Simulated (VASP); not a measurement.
A run of VASP 6.6.1 is set up as follows.

The input INCAR:

```
SYSTEM = Te2Mo
PREC = Accurate
ENCUT = 400
EDIFF = 1E-6
ISMEAR = 0
SIGMA = 0.02
LREAL = .FALSE.
LASPH = .TRUE.
NELM = 120
ALGO = Normal
ISIF = 2
LWAVE = .FALSE.
LCHARG = .FALSE.
LDIPOL = .TRUE.
IDIPOL = 3
DIPOL = 0.5 0.5 0.500
GGA = PE
IVDW = 12
NBANDS = 20
GGA_COMPAT = .FALSE.
NELMDL = -8
```

KPOINTS

```
regular mesh
0
G
  9 9 1
  0 0 0
```

POSCAR

```
Te2Mo
1.0
    3.5045968316      0.0000000000      0.0000000000
   -1.7522984158      3.0350698862      0.0000000000
    0.0000000000      0.0000000000     32.0000000000
Mo Te
1 2
Direct
    0.0000000000      0.0000000000      0.5000000000
    0.3333333333      0.6666666667      0.5567689754
    0.3333333333      0.6666666667      0.4432310246
```

Potentials or basis: VASP PAW PBE potentials, release 64 (Mo_sv, Te).

Run with:

```sh
$ cat potpaw_PBE.64/Mo_sv/POTCAR potpaw_PBE.64/Te/POTCAR > POTCAR
$ mpirun -np 1 vasp_std > vasp.out
```

Task: What does it give for the band gap on the k mesh?

Result: 1.19 eV, direct.

Task: What does it give for the dispersion energy per atom?

Result: -0.401 eV.

Forces in eV/Å, atoms in the order of the input:
```
Mo   0.000  0.000  0.000
Te   0.000  0.000  0.016
Te   0.000  0.000 -0.016
```

Caveat: spin-orbit coupling is left out, which moves the levels of the heavy elements.

Cost: the PBE+D3(BJ) single point behind this (3 atoms in its input) took 2.8 min (wall time) on one MPI rank of Intel Xeon 8259CL. The host was shared with other jobs, which can slow a run.
